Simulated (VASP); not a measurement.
Crystal: ZrTiN2.

```xyz
4
Lattice="3.1587 0.0000 0.0000 0.0000 3.1587 0.0000 0.0000 0.0000 4.4597" Properties=species:S:1:pos:R:3 pbc="T T T"
Zr    0.0000    0.0000    0.0000
Ti    1.5794    1.5794    2.2298
N     0.0000    0.0000    2.2298
N     1.5794    1.5794    0.0000
```

* Program: VASP 6.6.1
* Task: relaxation of cell and atoms
* Functional: r2SCAN
* Potentials or basis: VASP PAW PBE potentials, release 64 (Zr_sv, Ti_sv, N)
* Cutoff: 660 eV
* k mesh: 7 × 7 × 5
* Occupations: fermi-dirac, width 0.1 eV
* Spin: no spin polarisation

At the start: pressure -3.9 GPa; volume 11.12 Å³/atom.

Problem. Where does the relaxation end?

Solution. Over 5 steps the energy falls by 2.2 meV/atom and the volume is 10.96 Å³/atom (-1.5 %); space group P4/mmm (No. 123, to 0.1 Å) before and after.

The path:
| step | energy change (eV) | largest force (eV/Å) | pressure (GPa) | volume (Å³) |
| --- | --- | --- | --- | --- |
| 1 | 0.0000 | 0.0000 | -3.94 | 44.50 |
| 2 | 0.0145 | 0.0000 | 7.05 | 42.76 |
| 3 | -0.0086 | 0.0000 | 0.02 | 43.83 |
| 4 | -0.0086 | 0.0000 | 0.09 | 43.81 |
| 5 | -0.0087 | 0.0000 | 0.04 | 43.82 |

Final structure:
```yaml
crystal:
  lattice:
    - [3.14663, 0.00000, 0.00000]
    - [0.00000, 3.14663, 0.00000]
    - [0.00000, 0.00000, 4.42609]
  atoms:
    - { symbol: Zr, position: [0.00000, 0.00000, 0.00000] }
    - { symbol: Ti, position: [0.50000, 0.50000, 0.50000] }
    - { symbol: N, position: [0.00000, 0.00000, 0.50000] }
    - { symbol: N, position: [0.50000, 0.50000, 0.00000] }
```

Caveat: the PAW data sets were made with another functional, which shifts forces and pressure a little.

The r2SCAN cell relaxation behind this (4 atoms in its input) took 18 min of wall time on one MPI rank of virtual AMD Turin. Command: `mpirun -np 1 vasp_std > vasp.out`. The host was shared with other jobs, which can slow a run.
